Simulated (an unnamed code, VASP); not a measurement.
Two plane-wave programs on TiSi2

```xyz
6
Lattice="0.0000 4.1175 4.2629 2.3895 0.0000 4.2629 2.3895 4.1175 0.0000" Properties=species:S:1:pos:R:3 pbc="T T T"
Ti    3.5843    6.1763    6.3943
Ti    2.3895    4.1175    4.2629
Si    1.1948    3.3975    2.1314
Si    1.1948    0.7200    2.1314
Si    2.3895    1.3387    4.2629
Si    2.3895    6.8963    4.2629
```

Alike in both runs: functional PBE; k mesh 7 × 7 × 7; occupations fermi-dirac, width 0.05 eV; no spin polarisation; Hubbard terms Ti d U = 2.0 eV.

|  | VASP | unnamed code |
| --- | --- | --- |
| version | VASP 6.6.1 | unnamed code |
| potentials or method | VASP PAW PBE potentials, release 64 (Ti_sv, Si) | unnamed-code PAW |
| plane-wave cutoff (eV) | 520 | 420 |
| valence electrons in the cell | 40 | 40 |
| task | single point | band structure |

```tsv
	VASP	unnamed code	unnamed code less VASP
gap on the k mesh at the Fermi level (eV)	none	none	-
pressure (GPa)	4.4	3.6	-0.81
traceless stress, the component that is largest in VASP (GPa)	-1.40	-0.98	+0.421
rms of the force components (eV/Å)	0.022	0.018	-0.0044
```

The programs project onto different local orbitals, so the same U acts differently, and such runs can settle in different states. Atom by atom the forces differ by 0.004 eV/Å (rms over components). A gap of «none» marks a metal or a gap that the smearing closes.

Time and hardware:

- unnamed code: 13 s of wall time on 2 threads of an Arm Neoverse V2, started by `dft run input.yaml --threads 2 --pin off --max-ram 5632MiB --backend cpu --events-out ev --progress --plain --runs-dir out`.

Each time is that of a single run on a host shared with other jobs, which can slow it. A run may also have computed things that aren't shown. The unnamed code was a development build. These times show the scale of the cost.
